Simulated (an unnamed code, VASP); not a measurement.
This is a calculation of Re for the unnamed code.

Contents of input.yaml:

```yaml
crystal:
  lattice:
    - [2.7608, 0.0, 0.0]
    - [-1.3804, 2.3909229348, 0.0]
    - [0.0, 0.0, 4.4582]
  atoms:
    - { symbol: Re, position: [0.6666666667, 0.3333333333, 0.75] }
    - { symbol: Re, position: [0.3333333333, 0.6666666667, 0.25] }
kpoints:
  mp_grid: { grid: [11, 11, 6] }
scf:
  occupations: { method: fermi_dirac, width: 0.05 }
hamiltonian:
  xc: pbesol
  dispersion: d3bj
  pseudopotentials: { kind: all_electron, lapw: { basis_error: 0.001 } }
output:
  forces: true
  stress: true
relax:
  f_tol: 0.02
  max_steps: 60
  cell: {}
```

Potentials or basis: all-electron LAPW, scalar-relativistic.

Command:

```console
$ dft run input.yaml --threads 1 --pin off --max-ram 3072MiB --backend cpu --events-out ev --progress --plain --runs-dir out
```

Q: Translate it to VASP 6.6.1. Potentials there: VASP PAW PBE potentials, release 64 (Re).

A: As run (the cutoff follows the program's own potentials):

The input INCAR:

```
SYSTEM = Re
ALGO     = Normal         ! electronic algorithm
EDIFF    = 1E-7           ! SCF threshold, eV
EDIFFG   = -0.02          ! ionic threshold
ENCUT    = 600            ! plane-wave cutoff, eV
GGA      = PS             ! functional
IBRION   = 2              ! ionic algorithm
ISIF     = 3              ! what is computed and relaxed
ISMEAR   = -1             ! smearing method
IVDW     = 12             ! dispersion correction
LASPH    = .TRUE.         ! aspherical terms in the spheres
LCHARG   = .FALSE.        ! write CHGCAR
LREAL    = .FALSE.        ! projectors in reciprocal space
LWAVE    = .FALSE.        ! write WAVECAR
NELM     = 80             ! most SCF steps
NSW      = 80             ! ionic steps
PREC     = Accurate       ! precision mode
SIGMA    = 0.05           ! smearing width, eV
```

Contents of KPOINTS:

```
k-points
0
G
  11 11 6
  0 0 0
```

File POSCAR:

```
Re
1.0
    2.7608000000      0.0000000000      0.0000000000
   -1.3804000000      2.3909229348      0.0000000000
    0.0000000000      0.0000000000      4.4582000000
Re
2
Direct
    0.6666666667      0.3333333333      0.7500000000
    0.3333333333      0.6666666667      0.2500000000
```

Potentials or basis: VASP PAW PBE potentials, release 64 (Re).

The run is started by

```bash
$ cat potpaw_PBE.64/Re/POTCAR > POTCAR
$ mpirun -np 1 vasp_std > vasp.out
```

Both were run:

|  | VASP | unnamed code | unnamed code less VASP |
| --- | --- | --- | --- |
| relaxed volume (Å³/atom) | 14.29 | 14.27 | -0.016 |
| relaxed length of the cell vector where the two differ most in proportion (Å) | 2.734 | 2.732 | -0.0014 |

VASP's potentials were made for PBE, not for PBEsol. The unnamed code ran all-electron here, and VASP with PAW potentials.

Spin-orbit coupling is off throughout.

How long it took:

- unnamed code: 61 s of wall time on 1 thread of an Intel Xeon 6975P-C (Granite Rapids), started by `dft run input.yaml --threads 1 --pin off --max-ram 3072MiB --backend cpu --events-out ev --progress --plain --runs-dir out`.

Each run was timed once on a shared host, so it is rough. The unnamed code's time covers its whole relaxation, of 6 steps. The unnamed code was a development build. These times show the scale of the cost.
